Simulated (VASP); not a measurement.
# Sn32C31 (a cell with a defect) in VASP: notebook, part 2 of 2

VASP 6.6.1.

### 3 Single point, PBEsol

Contents of INCAR:

```
ALGO = Normal
EDIFF = 1E-6
ENCUT = 520
GGA = PS
ISIF = 2
ISMEAR = -1
ISYM = 0
LASPH = T
LCHARG = F
LREAL = Auto
LWAVE = F
NBANDS = 323
NCORE = 4
NELECT = 576.0
NELM = 80
PREC = Accurate
SIGMA = 0.05
```

Contents of KPOINTS:

```
Automatic mesh
0
Gamma
  1 1 1
  0.25 0.25 0.25
```

Contents of POSCAR:

```
Sn32C31
1.0
   10.0679620000      0.0000000000      0.0000000000
    0.0000000000     10.0679620000      0.0000000000
    0.0000000000      0.0000000000     10.0679620000
Sn C
32 31
Direct
    0.9991200000      0.9990800000      0.9990720000
    0.9989970000      0.9992340000      0.5013250000
    0.9992080000      0.5012230000      0.9994320000
    0.9990080000      0.4998870000      0.4998170000
    0.5008880000      0.9992330000      0.9992220000
    0.4999640000      0.9991310000      0.4999590000
    0.4998960000      0.5001040000      0.9989080000
    0.5190900000      0.5191130000      0.5192270000
    0.2505860000      0.2508050000      0.0004310000
    0.2516830000      0.2519450000      0.5022490000
    0.2495590000      0.7494580000      0.9998320000
    0.2522180000      0.7504720000      0.5001280000
    0.7490410000      0.2497780000      0.0000390000
    0.7501720000      0.2524850000      0.5001410000
    0.7485870000      0.7488980000      0.9965630000
    0.7349760000      0.7352770000      0.5099680000
    0.2502870000      0.0004130000      0.2505820000
    0.2494130000      0.0001960000      0.7490700000
    0.2519250000      0.5025510000      0.2517430000
    0.2519520000      0.5000240000      0.7501000000
    0.7492810000      0.0002780000      0.2495240000
    0.7485120000      0.9966440000      0.7486590000
    0.7500130000      0.5001810000      0.2521380000
    0.7352490000      0.5102280000      0.7351150000
    0.0000370000      0.2506790000      0.2506400000
    0.9999000000      0.2496950000      0.7495390000
    0.9999880000      0.7492680000      0.2498190000
    0.9961100000      0.7485370000      0.7486290000
    0.5022260000      0.2518020000      0.2519730000
    0.4997260000      0.2523000000      0.7503780000
    0.4997910000      0.7504460000      0.2523730000
    0.5100600000      0.7352390000      0.7352890000
    0.1244030000      0.1248270000      0.1245550000
    0.1246260000      0.1250780000      0.6246080000
    0.1248440000      0.6248830000      0.1248470000
    0.1251290000      0.6251000000      0.6248470000
    0.6244200000      0.1248920000      0.1247440000
    0.6247630000      0.1255590000      0.6249820000
    0.6246630000      0.6252150000      0.1253010000
    0.3750530000      0.3750070000      0.1264550000
    0.3751850000      0.3753880000      0.6247980000
    0.3741630000      0.8756170000      0.1246320000
    0.3726520000      0.8785130000      0.6256760000
    0.8753160000      0.3744940000      0.1245730000
    0.8785130000      0.3726360000      0.6256710000
    0.8744020000      0.8743880000      0.1241540000
    0.8738360000      0.8741500000      0.6217590000
    0.3747050000      0.1263550000      0.3749600000
    0.3741150000      0.1245500000      0.8756100000
    0.3752970000      0.6248560000      0.3755900000
    0.3722570000      0.6254430000      0.8782990000
    0.8754100000      0.1246520000      0.3745960000
    0.8741250000      0.1240040000      0.8744490000
    0.8782520000      0.6255370000      0.3726210000
    0.8740830000      0.6217450000      0.8745010000
    0.1263890000      0.3750160000      0.3746410000
    0.1244870000      0.3745260000      0.8756520000
    0.1244260000      0.8756690000      0.3745490000
    0.1238150000      0.8743720000      0.8740280000
    0.6247890000      0.3753870000      0.3752730000
    0.6255140000      0.3727450000      0.8782050000
    0.6255640000      0.8786350000      0.3724250000
    0.6216600000      0.8744000000      0.8742990000
```

Potentials or basis: VASP PAW PBE potentials, release 64 (Sn_d, C).

Command:

```bash
$ cat potpaw_PBE.64/Sn_d/POTCAR potpaw_PBE.64/C/POTCAR > POTCAR
$ mpirun -np 4 vasp_std > vasp.out
```

Wall time 26 min (4 MPI ranks of AMD EPYC 7R13 (Zen 3), shared host); peak memory 0.45 GiB.

It converged, with:

```
Free energy   : -349.3166 eV
Largest force : 0.278 eV/Å
```

Forces on the atoms (eV/Å):
```
Sn  -0.023 -0.009 -0.016
Sn  -0.032 -0.027 -0.012
Sn  -0.036 -0.004 -0.034
Sn  -0.033  0.027  0.022
Sn  -0.010 -0.022 -0.023
Sn   0.009 -0.036  0.012
Sn   0.012  0.010 -0.031
Sn  -0.161 -0.160 -0.161
Sn  -0.005 -0.012 -0.003
Sn  -0.041 -0.035 -0.024
Sn   0.000 -0.022 -0.019
Sn  -0.001 -0.007  0.020
Sn  -0.015  0.004 -0.032
Sn   0.004 -0.009  0.018
Sn   0.008 -0.003 -0.032
Sn  -0.051 -0.051  0.184
Sn   0.010  0.005  0.003
Sn   0.016 -0.029  0.000
Sn  -0.040 -0.030 -0.037
Sn   0.009  0.025  0.010
Sn  -0.020 -0.033  0.012
Sn  -0.001 -0.041  0.008
Sn   0.009  0.019  0.007
Sn  -0.052  0.182 -0.047
Sn   0.012 -0.002 -0.004
Sn  -0.023  0.008 -0.021
Sn  -0.025 -0.010  0.003
Sn  -0.029  0.014  0.009
Sn  -0.022 -0.034 -0.044
Sn   0.031 -0.001 -0.006
Sn   0.030 -0.003 -0.005
Sn   0.179 -0.052 -0.049
C    0.011 -0.001  0.013
C    0.023  0.019  0.009
C    0.025  0.001  0.024
C    0.025  0.000  0.003
C    0.010  0.030  0.032
C    0.010  0.021  0.009
C    0.012  0.004  0.027
C   -0.012 -0.002 -0.004
C   -0.063 -0.059 -0.028
C   -0.002  0.012  0.002
C    0.014 -0.073  0.017
C    0.012  0.005  0.012
C   -0.083  0.022  0.017
C    0.006  0.014  0.017
C    0.148  0.149  0.057
C   -0.002  0.006 -0.007
C    0.004  0.015  0.009
C   -0.060 -0.018 -0.067
C    0.033  0.035 -0.074
C    0.007  0.013 -0.005
C    0.018  0.031  0.012
C   -0.078  0.023  0.015
C    0.137  0.061  0.129
C    0.001 -0.006  0.002
C    0.005 -0.001  0.009
C    0.008  0.007  0.001
C    0.032  0.012  0.024
C   -0.033 -0.053 -0.050
C    0.014  0.019 -0.068
C    0.015 -0.078  0.026
C    0.055  0.130  0.133
```

Levels at points of the mesh, in eV from the Fermi level:
```csv
k point,band 285,band 286,band 287,band 288,band 289,band 290,band 291,band 292
"(0.25, 0.25, 0.25)",-1.76,-0.84,-0.42,-0.42,0.35,0.35,0.46,0.52
```

Caveat: the cell carries a net charge on a neutralising background, which shifts energy and pressure; the cell is charged against a uniform background, so pressure and absolute levels hang on convention; the PAW data sets were made with another functional, which shifts forces and pressure a little; spin-orbit coupling is left out, which moves the levels of the heavy elements.
